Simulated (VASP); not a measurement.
Set up this calculation in VASP 6.6.1, as the native input.

| Property | Result |
| --- | --- |
| Task | relaxation of cell and atoms |
| Functional | PBE |
| Dispersion | D3(BJ) |
| Potentials or basis | VASP PAW PBE potentials, release 64 (Mo_sv) |
| Cutoff | 500 eV |
| k mesh | 8 × 8 × 8 |
| Occupations | gaussian, width 0.1 eV |
| Spin | no spin polarisation |
| Dipole correction | no |
| Further INCAR settings | ALGO = Normal; EDIFF = 1e-07; IBRION = 2; EDIFFG = -0.05; NSW = 100; ISIF = 3 |

The structure of Mo lies in POSCAR:

```
Mo
1.0
   -1.5838089719      1.5838089719      1.5838089719
    1.5838089719     -1.5838089719      1.5838089719
    1.5838089719      1.5838089719     -1.5838089719
Mo
1
Direct
    0.0000000000      0.0000000000      0.0000000000
```

The input as run:

INCAR

```
ALGO     = Normal         # electronic algorithm
EDIFF    = 1E-7           # SCF threshold, eV
EDIFFG   = -0.05          # ionic threshold
ENCUT    = 500            # plane-wave cutoff, eV
GGA      = PE             # functional
GGA_COMPAT= F            
IBRION   = 2              # ionic algorithm
ISIF     = 3              # what is computed and relaxed
ISMEAR   = 0              # smearing method
IVDW     = 12             # dispersion correction
LASPH    = T              # aspherical terms in the spheres
LCHARG   = F              # write CHGCAR
LREAL    = F              # projectors in reciprocal space
LWAVE    = F              # write WAVECAR
NELM     = 120            # most SCF steps
NELMIN   = 4            
NSW      = 100            # ionic steps
PREC     = Accurate       # precision mode
SIGMA    = 0.1            # smearing width, eV
```

KPOINTS

```
k-points
0
Gamma
  8 8 8
```

Potentials or basis: VASP PAW PBE potentials, release 64 (Mo_sv).

The run is started by

```sh
$ cat potpaw_PBE.64/Mo_sv/POTCAR > POTCAR
$ mpirun -np 1 vasp_std > vasp.out
```

Results of the run:

```json
{"Relaxed volume": "15.42 Å³/atom", "Relaxed cell": "a = 2.716 Å, b = 2.716 Å, c = 2.716 Å, α = 109.47°, β = 109.47°, γ = 109.47°", "Space group after relaxing (to 0.1 Å)": "Im-3m (No. 229)", "Energy gained by relaxing": "12.4 meV/atom", "Ionic steps": "3", "Pressure after relaxing": "-0.3 GPa", "Band gap on the k mesh": "zero (bands 7 and 8 overlap by 5.45 eV)", "Dispersion energy per atom": "-0.724 eV"}
```

Run time: 11 s on 1 thread of Intel(R) Xeon(R) Platinum 8259CL CPU @ 2.50GHz (Skylake/Cascade Lake), with other jobs on the host, peak memory 0.13 GiB.
